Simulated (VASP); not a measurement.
Set up this calculation in VASP 6.6.1, as the native input.

| Item | Value |
| --- | --- |
| Task | relaxation of cell and atoms |
| Functional | PBE |
| Potentials or basis | VASP PAW PBE potentials, release 64 (Nd_3, O), 4f in core |
| Cutoff | 600 eV |
| k mesh | 8 × 8 × 8 |
| Occupations | gaussian, width 0.1 eV |
| Spin | no spin polarisation |
| Dipole correction | no |
| Further INCAR settings | ALGO = Normal; EDIFF = 1e-07; IBRION = 2; EDIFFG = -0.01; NSW = 100; ISIF = 3 |

The structure of Nd4O lies in POSCAR:

```
Nd4O
1.0
    5.7594278847      0.0000000000      0.0000000000
    0.0000000000      5.7594278847      0.0000000000
    0.0000000000      0.0000000000      5.7594278847
Nd O
4 1
Direct
    0.5000000000      0.5000000000      0.5000000000
    0.0000000000      0.5000000000      0.5000000000
    0.5000000000      0.0000000000      0.5000000000
    0.5000000000      0.5000000000      0.0000000000
    0.0000000000      0.0000000000      0.0000000000
```

The cell was generated, and may not be a known phase.

The input as run:

INCAR

```
PREC = Accurate
ENCUT = 600
EDIFF = 1E-7
ISMEAR = 0
SIGMA = 0.1
LREAL = False
LASPH = True
NELM = 200
ALGO = Normal
ISIF = 3
LWAVE = False
LCHARG = False
GGA = PE
IBRION = 2
NSW = 100
EDIFFG = -0.01
GGA_COMPAT = False
NELMIN = 4
LMAXMIX = 6
```

KPOINTS

```
regular mesh
0
Gamma
  8 8 8
```

Potentials or basis: VASP PAW PBE potentials, release 64 (Nd_3, O), 4f in core.

The run is started by

```console
$ cat potpaw_PBE.64/Nd_3/POTCAR potpaw_PBE.64/O/POTCAR > POTCAR
$ mpirun -np 1 vasp_std > vasp.out
```

It gave:

* Relaxed volume: 37.81 Å³/atom
* Relaxed cell: a = 5.740 Å, b = 5.740 Å, c = 5.740 Å, α = 90.00°, β = 90.00°, γ = 90.00°
* Space group after relaxing (to 0.1 Å): Pm-3m (No. 221)
* Energy gained by relaxing: 0.3 meV/atom
* Ionic steps: 3
* Pressure after relaxing: 0.0 GPa
* Band gap on the k mesh: zero (bands 25 and 26 overlap by 1.73 eV)

Caveat: spin-orbit coupling is left out, which moves the levels of the heavy elements; the 4f electrons are frozen in the core, so they carry no moment and show no levels; the run has no spin polarisation.

It took 7 min on 1 thread of Intel(R) Xeon(R) 6975P-C (Granite Rapids), on a shared host, peak memory 0.47 GiB.
